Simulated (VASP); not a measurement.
Here is a VASP 6.6.1 calculation.

File INCAR:

```
  PREC = Accurate
  ENCUT = 500
  EDIFF = 1E-8
  ISMEAR = -1
  SIGMA = 0.05
  LREAL = F
  LASPH = T
  NELM = 120
  ALGO = Normal
  ISIF = 3
  LWAVE = F
  LCHARG = F
  GGA = PS
  NBANDS = 21
  IBRION = 6
  NFREE = 2
  POTIM = 0.015
  NSW = 1
  GGA_COMPAT = F
```

KPOINTS

```
regular mesh
0
Gamma
  8 8 8
```

Contents of POSCAR:

```
Ge
1.0
   -2.4958980000      2.6508630000      1.4369470000
    2.4958980000     -2.6508630000      1.4369470000
    2.4958980000      2.6508630000     -1.4369470000
Ge
2
Direct
    0.3140570000      0.0640570000      0.2500000000
    0.6859430000      0.9359430000      0.7500000000
```

Potentials or basis: VASP PAW PBE potentials, release 64 (Ge_d).

Run with:

```sh
$ cat potpaw_PBE.64/Ge_d/POTCAR > POTCAR
$ mpirun -np 1 vasp_std > vasp.out
```

Problem. Estimate the Voigt bulk modulus.

Solution. 68 GPa.

Problem. Predict the highest phonon frequency at Γ.

Solution. 151 cm⁻¹.

Phonon frequencies in cm⁻¹ (negative: imaginary):
```
              q point       frequencies
(0.000, 0.000, 0.000)  0 0 0 55 119 151
```

On the elastic constants: the pressures along x, y and z are −3.2, −3.1 and −1.7 GPa, from OUTCAR's first "in kB" line. VASP's IBRION = 6 tables leave the pressure out of the nine constants of the upper-left block (C11, C12, …, C33). This is a convention, and it matters only for a stressed cell: the moduli and the test of stability need the slopes of stress against strain, which include it. So each of those nine had the mean of the pressures along its two axes added, and the others, such as C44, are unchanged. For a stress that isn't hydrostatic this is approximate, and the constants may still be off by about 1.6 GPa. That makes C11 118 GPa in place of 122, and the Voigt bulk modulus 68 GPa in place of 71.

Caveat: the cell is under stress, which shifts elastic constants; the PAW data sets were made with another functional, which shifts forces and pressure a little.

Cost: a run of the PBEsol elastic-constant calculation behind this (2 atoms in its input) needed 20 min of wall time on one MPI rank of Intel Xeon Platinum 8488C (Sapphire Rapids). The host was shared, so the time is rough.
